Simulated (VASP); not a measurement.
# BiOs (Pm-3m) in VASP: a series of runs

The runs below take BiOs through single point, with PBE.

Everything below comes from runs of VASP 6.6.1. Logs are shortened: lines on timing, memory, paths and dates and some standing lists are left out, and cuts for length are marked.

## 1. The cell of the first run

It takes space group Pm-3m (No. 221, cubic). The conventional cell has a = 3.411 Å, b = 3.411 Å, c = 3.411 Å, α = 90.00°, β = 90.00°, γ = 90.00°. Bi (site symmetry m-3m) has 8 Os at 2.95 Å and 6 Bi at 3.41 Å within 3.9 Å. Within 3.9 Å of Os (site symmetry m-3m) lie 8 Bi at 2.95 Å and 6 Os at 3.41 Å.

## 2. Single point, PBE

File INCAR:

```
PREC     = Accurate       # precision mode
ENCUT    = 600            # plane-wave cutoff, eV
EDIFF    = 1E-6           # SCF threshold, eV
ISMEAR   = 0              # smearing method
SIGMA    = 0.1            # smearing width, eV
LREAL    = F              # projectors in reciprocal space
LASPH    = T              # aspherical terms in the spheres
NELM     = 120            # most SCF steps
ALGO     = Normal         # electronic algorithm
ISIF     = 2              # what is computed and relaxed
LWAVE    = F              # write WAVECAR
LCHARG   = T              # write CHGCAR
GGA      = PE             # functional
LELF     = T              # ELF
LVHAR    = T            
NBANDS   = 18             # bands
GGA_COMPAT= F
```

File KPOINTS:

```
regular mesh
0
Gamma
  16 16 16
```

File POSCAR:

```
BiOs
1.0
    3.4114363352      0.0000000000      0.0000000000
    0.0000000000      3.4114363352      0.0000000000
    0.0000000000      0.0000000000      3.4114363352
Bi Os
1 1
Direct
    0.5000000000      0.5000000000      0.5000000000
    0.0000000000      0.0000000000      0.0000000000
```

Potentials or basis: VASP PAW PBE potentials, release 64 (Bi_d, Os).

The run is started by

```sh
cat potpaw_PBE.64/Bi_d/POTCAR potpaw_PBE.64/Os/POTCAR > POTCAR
mpirun -np 1 vasp_std > vasp.out
```

OUTCAR:

```text
PREC = Accurate
   ENCUT = 600
   EDIFF = 1E-6
   ISMEAR = 0
   LREAL = F
   LASPH = T
   NELM = 120
   ISIF = 2
   GGA = PE

 ion  position               nearest neighbor table
   1  0.500  0.500  0.500-   2 2.95   2 2.95   2 2.95   2 2.95   2 2.95   2 2.95   2 2.95   2 2.95

   2  0.000  0.000  0.000-   1 2.95   1 2.95   1 2.95   1 2.95   1 2.95   1 2.95   1 2.95   1 2.95

  LATTYP: Found a simple cubic cell.
 ALAT       =     3.4114363352

  Lattice vectors:

 A1 = (   3.4114363352,   0.0000000000,   0.0000000000)
 A2 = (   0.0000000000,   3.4114363352,   0.0000000000)
 A3 = (   0.0000000000,   0.0000000000,   3.4114363352)

Analysis of symmetry for initial positions (statically):
=====================================================================
 Subroutine PRICEL returns:
 Original cell was already a primitive cell.

 Routine SETGRP: Setting up the symmetry group for a
 simple cubic supercell.

 Subroutine GETGRP returns: Found 48 space group operations
 (whereof 48 operations were pure point group operations)
 out of a pool of 48 trial point group operations.

The static configuration has the point symmetry O_h .

Analysis of symmetry for dynamics (positions and initial velocities):
=====================================================================
 Subroutine PRICEL returns:
 Original cell was already a primitive cell.

 Routine SETGRP: Setting up the symmetry group for a
 simple cubic supercell.

 Subroutine GETGRP returns: Found 48 space group operations
 (whereof 48 operations were pure point group operations)
 out of a pool of 48 trial point group operations.

The dynamic configuration has the point symmetry O_h .

 Subroutine INISYM returns: Found 48 space group operations
 (whereof 48 operations are pure point group operations),
 and found     1 'primitive' translations

----------------------------------------------------------------------------------------

                                     Primitive cell

  volume of cell :      39.7019

  direct lattice vectors                    reciprocal lattice vectors
     3.411436335  0.000000000  0.000000000     0.293131661  0.000000000  0.000000000
     0.000000000  3.411436335  0.000000000     0.000000000  0.293131661  0.000000000
     0.000000000  0.000000000  3.411436335     0.000000000  0.000000000  0.293131661

  length of vectors
     3.411436335  3.411436335  3.411436335     0.293131661  0.293131661  0.293131661

  position of ions in fractional coordinates (direct lattice)
     0.500000000  0.500000000  0.500000000
     0.000000000  0.000000000  0.000000000

  ion indices of the primitive-cell ions
   primitive index   ion index
                 1           1
                 2           2

----------------------------------------------------------------------------------------

 KPOINTS: regular mesh

Automatic generation of k-mesh.
 Grid dimensions read from file:
 generate k-points for:   16   16   16

 Generating k-lattice:

  Cartesian coordinates                     Fractional coordinates (reciprocal lattice)
     0.018320729  0.000000000  0.000000000     0.062500000  0.000000000  0.000000000
     0.000000000  0.018320729  0.000000000     0.000000000  0.062500000  0.000000000
     0.000000000  0.000000000  0.018320729     0.000000000  0.000000000  0.062500000

  Length of vectors
     0.018320729  0.018320729  0.018320729

  Shift w.r.t. Gamma in fractional coordinates (k-lattice)
     0.000000000  0.000000000  0.000000000

 Subroutine IBZKPT returns following result:
 ===========================================

 Found    165 irreducible k-points:

 Following reciprocal coordinates:
            Coordinates               Weight
  0.000000  0.000000  0.000000      1.000000
  0.062500  0.000000  0.000000      6.000000
  0.125000  0.000000  0.000000      6.000000
  0.187500  0.000000  0.000000      6.000000
  0.250000  0.000000  0.000000      6.000000
  0.312500  0.000000  0.000000      6.000000
[... 16 lines left out ...]
  0.437500  0.125000  0.000000     24.000000
  0.500000  0.125000  0.000000     12.000000
 [... further k-points ...]
   k-points           NKPTS =    165   k-points in BZ     NKDIM =    165   number of bands    NBANDS=     18
   number of dos      NEDOS =    301   number of ions     NIONS =      2
   total plane-waves  NPLWV =  21952
   dimension x,y,z NGX =    28 NGY =   28 NGZ =   28
   dimension x,y,z NGXF=    56 NGYF=   56 NGZF=   56
   ions per type =               1   1
   NGX,Y,Z   is equivalent  to a cutoff of  13.64, 13.64, 13.64 a.u.
   NGXF,Y,Z  is equivalent  to a cutoff of  27.29, 27.29, 27.29 a.u.
 SYSTEM =  unknown system
   PREC   = accura    normal or accurate (medium, high low for compatibility)
   ISTART =      0    job   : 0-new  1-cont  2-samecut
   ICHARG =      2    charge: 1-file 2-atom 10-const
   ISPIN  =      1    spin polarized calculation?
   LNONCOLLINEAR =      F non collinear calculations
   LSORBIT =      F    spin-orbit coupling
   LASPH  =      T    aspherical Exc in radial PAW
   ENCUT  =  600.0 eV  44.10 Ry    6.64 a.u.   6.81  6.81  6.81*2*pi/ulx,y,z
   NELM   =    120;   NELMIN=  2; NELMDL= -5     # of ELM steps
   EDIFF  = 0.1E-05   stopping-criterion for ELM
   LREAL  =      F    real-space projection
   EDIFFG = 0.1E-04   stopping-criterion for IOM
   NSW    =      0    number of steps for IOM
   IBRION =     -1    ionic relax: 0-MD 1-quasi-New 2-CG
   NFREE  =      0    steps in history (QN), initial steepest desc. (CG)
   ISIF   =      2    stress and relaxation
   ISYM   =      2    0-nonsym 1-usesym 2-fastsym
   POTIM  = 0.5000    time-step for ionic-motion
   TEBEG  =    0.0;   TEEND  =   0.0 temperature during run
   PSTRESS=    0.0 pullay stress
   NELECT =      23.0000    total number of electrons
   NUPDOWN=      -1.0000    fix difference up-down
   EMIN   =  10.00;   EMAX   =-10.00  energy-range for DOS
   EFERMI =   0.00;   METHOD = LEGACY
   ISMEAR =     0;   SIGMA  =   0.10  broadening in eV -4-tet -1-fermi 0-gaus
   EFERMI_NEDOS =   21; number of points for ismear=-14 and -15
   IALGO  =     38    algorithm
   IMIX   =      4    mixing-type and parameters
     AMIX     =   0.40;   BMIX     =  1.00
     AMIX_MAG =   1.60;   BMIX_MAG =  1.00
  volume/ion in A,a.u.               =      19.85       133.96
  Fermi-wavevector in a.u.,A,eV,Ry     =   1.364730  2.578966 25.340699  1.862489
  Thomas-Fermi vector in A             =   2.491021
   LORBIT       =      0    0 simple, 1 ext, 2 COOP (PROOUT), +10 PAW based schemes
   GGA     = PE    functional components
   LHFCALC =     F    Hartree Fock is set to
   AEXX    =    0.0000 exact exchange contribution
   IVDW    =     0    specifies the selected vdW correction
   LEPSILON=     F    determine dielectric tensor
   LRPA    =     F    only Hartree local field effects (RPA)
 non-spin polarized calculation
 Gauss-broadening in eV      SIGMA  =   0.10
  energy-cutoff  :      600.00
  volume of cell :       39.70
 maximum number of plane-waves:      1357
 NGX is ok and might be reduce to    28

 number of electron      22.9999993 magnetization

 Free energy of the ion-electron system (eV)
  ---------------------------------------------------
  ext. energy  EPLUGINS =         0.00000000
  ---------------------------------------------------
  free energy    TOTEN  =       -12.95732098 eV

  energy without entropy =      -12.94486396  energy(sigma->0) =      -12.95109247

 E-fermi :   9.8243     XC(G=0): -12.3306

 val. band max:        9.8241421784   @ k =   0.5000   0.2500   0.1875
 cond. band min:       9.8395435476   @ k =   0.3750   0.1875   0.0625
 fundamental gap:      0.0154013692
 Fermi energy:         9.8243189823

 k-point     1 :       0.0000    0.0000    0.0000
  band No.  band energies     occupation
      1     -13.2870      2.00000
      2     -13.2870      2.00000
      3     -13.0791      2.00000
      4     -13.0791      2.00000
      5     -13.0791      2.00000
      6      -4.3285      2.00000
[... 10 lines left out ...]
     17      19.5931      0.00000
     18      22.6692      0.00000

 k-point     2 :       0.0625    0.0000    0.0000
  band No.  band energies     occupation
      1     -13.2864      2.00000
      2     -13.2797      2.00000
      3     -13.0811      2.00000
      4     -13.0811      2.00000
      5     -13.0787      2.00000
      6      -4.2756      2.00000
[... 10 lines left out ...]
     17      19.7459      0.00000
     18      22.7630      0.00000

 k-point     3 :       0.1250    0.0000    0.0000
  band No.  band energies     occupation
      1     -13.2848      2.00000
      2     -13.2590      2.00000
      3     -13.0865      2.00000
      4     -13.0865      2.00000
      5     -13.0776      2.00000
      6      -4.1183      2.00000
[... 10 lines left out ...]
     17      20.2307      0.00000
     18      22.8671      0.00000

 k-point     4 :       0.1875    0.0000    0.0000
  band No.  band energies     occupation
      1     -13.2824      2.00000
      2     -13.2281      2.00000
      3     -13.0947      2.00000
      4     -13.0947      2.00000
      5     -13.0759      2.00000
      6      -3.8615      2.00000
[... 375 lines left out ...]
      4     -13.1137      2.00000
      5     -13.0800      2.00000
      6      -2.5227      2.00000
[... 10 lines left out ...]
     17      18.8353      0.00000
     18      20.0120      0.00000

 k-point    23 :       0.4375    0.1250    0.0000
  band No.  band energies     occupation
      1     -13.2535      2.00000
      2     -13.1416      2.00000
      3     -13.1289      2.00000
      4     -13.0929      2.00000
      5     -13.0793      2.00000
      6      -2.1792      2.00000
[... 10 lines left out ...]
     17      19.1036      0.00000
     18      19.1930      0.00000

 k-point    24 :       0.5000    0.1250    0.0000
  band No.  band energies     occupation
      1     -13.2529      2.00000
      2     -13.1438      2.00000
      3     -13.1309      2.00000
      4     -13.0857      2.00000
      5     -13.0791      2.00000
      6      -2.0385      2.00000
[... 10 lines left out ...]
     17      18.8331      0.00000
     18      19.3461      0.00000

 [... further k-points ...]

------------------------ aborting loop because EDIFF is reached ----------------------------------------

  FORCE on cell =-STRESS in cart. coord.  units (eV):
  Direction    XX          YY          ZZ          XY          YZ          ZX
  --------------------------------------------------------------------------------------
  -------------------------------------------------------------------------------------
  Total        0.0281798      0.0281798      0.0281798     -0.0000000      0.0000000     -0.0000000
  in kB        1.1371976      1.1371976      1.1371976     -0.0000000      0.0000000     -0.0000000
  external PRESSURE =       1.1371976 kB  Pullay stress =       0.0000000 kB

 VOLUME and BASIS-vectors are now :
 -----------------------------------------------------------------------------
  energy-cutoff  :      600.00
  volume of cell :       39.70
      direct lattice vectors                 reciprocal lattice vectors
     3.411436335  0.000000000  0.000000000     0.293131661  0.000000000  0.000000000
     0.000000000  3.411436335  0.000000000     0.000000000  0.293131661  0.000000000
     0.000000000  0.000000000  3.411436335     0.000000000  0.000000000  0.293131661

 POSITION                                       TOTAL-FORCE (eV/Angst)
 -----------------------------------------------------------------------------------
      1.70572      1.70572      1.70572         0.000000      0.000000      0.000000
      0.00000      0.00000      0.00000         0.000000      0.000000      0.000000
 -----------------------------------------------------------------------------------
    total drift:                                0.000000      0.000000      0.000000

  FREE ENERGIE OF THE ION-ELECTRON SYSTEM (eV)
  ---------------------------------------------------
  free  energy   TOTEN  =       -12.9573209778 eV

  energy  without entropy=      -12.9448639637  energy(sigma->0) =      -12.95109247
```

It took 2.1 min on 1 thread of Intel Xeon 8481C, shared host; peak memory 0.28 GiB.

Results:

```
Free energy            : -12.9573 eV
Pressure               : 0.1 GPa
Band gap on the k mesh : zero (an odd number of electrons rules out a gap without spin polarisation)
```

Levels at points of the mesh, in eV from the Fermi level:
| k point | band 9 | band 10 | band 11 | band 12 | band 13 | band 14 |
| --- | --- | --- | --- | --- | --- | --- |
| (0.00, 0.00, 0.00) | -0.68 | -0.68 | -0.68 | 0.84 | 0.84 | 0.84 |
| (0.50, 0.00, 0.00) | -2.80 | -2.80 | -0.75 | 0.28 | 6.04 | 6.36 |
| (0.50, 0.50, 0.00) | -3.50 | -1.50 | -1.50 | 0.16 | 0.29 | 1.49 |
| (0.50, 0.50, 0.50) | -5.69 | 0.37 | 0.37 | 2.27 | 2.27 | 2.27 |

Caveat: spin-orbit coupling is left out, which moves the levels of the heavy elements.

## 3. Single point, PBE

This run uses another cell than the first one, of 19.92 Å³/atom.

File INCAR:

```
SYSTEM = BiOs
PREC = Accurate
ENCUT = 600
EDIFF = 1E-6
ISMEAR = 0
SIGMA = 0.1
LREAL = .False.
LASPH = .True.
NELM = 120
ALGO = Normal
ISIF = 2
LWAVE = .False.
LCHARG = .False.
GGA = PE
NBANDS = 18
GGA_COMPAT = .False.
```

File KPOINTS:

```
Automatic mesh
0
Gamma
  6 6 6
  0 0 0
```

File POSCAR:

```
BiOs
1.0
    3.4152491589      0.0000000000      0.0000000000
    0.0000000000      3.4152491589      0.0000000000
    0.0000000000      0.0000000000      3.4152491589
Bi Os
1 1
Direct
    0.5000000000      0.5000000000      0.5000000000
    0.0000000000      0.0000000000      0.0000000000
```

Potentials or basis: VASP PAW PBE potentials, release 64 (Bi_d, Os).

The run is started by

```sh
cat potpaw_PBE.64/Bi_d/POTCAR potpaw_PBE.64/Os/POTCAR > POTCAR
mpirun -np 1 vasp_std > vasp.out
```

Wall time 5.4 s (1 thread of Intel Xeon 8481C, shared host); peak memory 0.17 GiB.

The run converged. Its results:

```
Free energy            : -12.9850 eV
Pressure               : 0.4 GPa
Band gap on the k mesh : zero (an odd number of electrons rules out a gap without spin polarisation)
```

Levels at points of the mesh, in eV from the Fermi level:
```tsv
k point	band 8	band 9	band 10	band 11	band 12	band 13	band 14	band 15
(0.00, 0.00, 0.00)	-3.26	-0.69	-0.69	-0.69	0.83	0.83	0.83	2.17
(0.50, 0.00, 0.00)	-3.06	-2.81	-2.81	-0.76	0.26	5.99	6.32	6.32
(0.50, 0.50, 0.00)	-4.56	-3.51	-1.52	-1.52	0.13	0.26	1.45	4.14
(0.50, 0.50, 0.50)	-5.68	-5.68	0.34	0.34	2.25	2.25	2.25	2.68
```

Caveat: spin-orbit coupling is left out, which moves the levels of the heavy elements.

The gap in the log of VASP goes by the Fermi energy; the results here count the filled bands.